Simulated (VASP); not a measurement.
## TaTl3Ag3: single point with PBE

The system is TaTl3Ag3.

```xyz
7
Lattice="2.9348 1.6944 5.3988 -2.9348 1.6944 5.3988 0.0000 -3.3888 5.3988" Properties=species:S:1:pos:R:3 pbc="T T T"
Ta    0.0000    0.0000    0.0000
Tl    0.0000    0.0000    2.8540
Tl    0.0000    0.0000   13.3425
Tl    0.0000    0.0000    8.0982
Ag   -0.0012    1.6944    5.3988
Ag   -1.4668   -0.8483    5.3988
Ag    1.4680   -0.8461    5.3988
```

The cell was generated, and may not be a known phase.

```json
{
  "Program": "VASP 6.6.1",
  "Task": "single point",
  "Functional": "PBE",
  "Potentials or basis": "VASP PAW PBE potentials, release 64 (Ta_pv, Tl_d, Ag)",
  "Cutoff": "500 eV",
  "k mesh": "3 × 3 × 3",
  "Occupations": "gaussian, width 0.2 eV",
  "Spin": "no spin polarisation",
  "Dipole correction": "no",
  "Further INCAR settings": "ALGO = Normal; EDIFF = 1e-06; NBANDS = 50"
}
```

```json
{
 "Pressure": "-0.1 GPa",
 "Largest force": "0.018 eV/Å",
 "Band gap on the k mesh": "zero (an odd number of electrons rules out a gap without spin polarisation)"
}
```

Forces in eV/Å, atoms in the order of the input:
```
Ta   0.000  0.000  0.000
Tl   0.000  0.000 -0.018
Tl   0.000  0.000  0.018
Tl   0.000  0.000  0.000
Ag   0.003  0.000  0.000
Ag  -0.002  0.003  0.000
Ag  -0.002 -0.003  0.000
```

Levels at points of the mesh, in eV from the Fermi level:
```tsv
k point	band 38	band 39	band 40	band 41	band 42	band 43	band 44	band 45
(0.00, 0.00, 0.00)	-2.00	-0.62	-0.62	-0.44	-0.44	-0.14	0.37	0.37
```

It took 70 s on 1 thread of Intel(R) Xeon(R) Processor (Emerald Rapids), with other jobs on the host, peak memory 0.35 GiB.

Caveat: the k points lie up to 0.43 Å⁻¹ apart, too coarse for converged energies and pressures of a metal; spin-orbit coupling is left out, which moves the levels of the heavy elements.
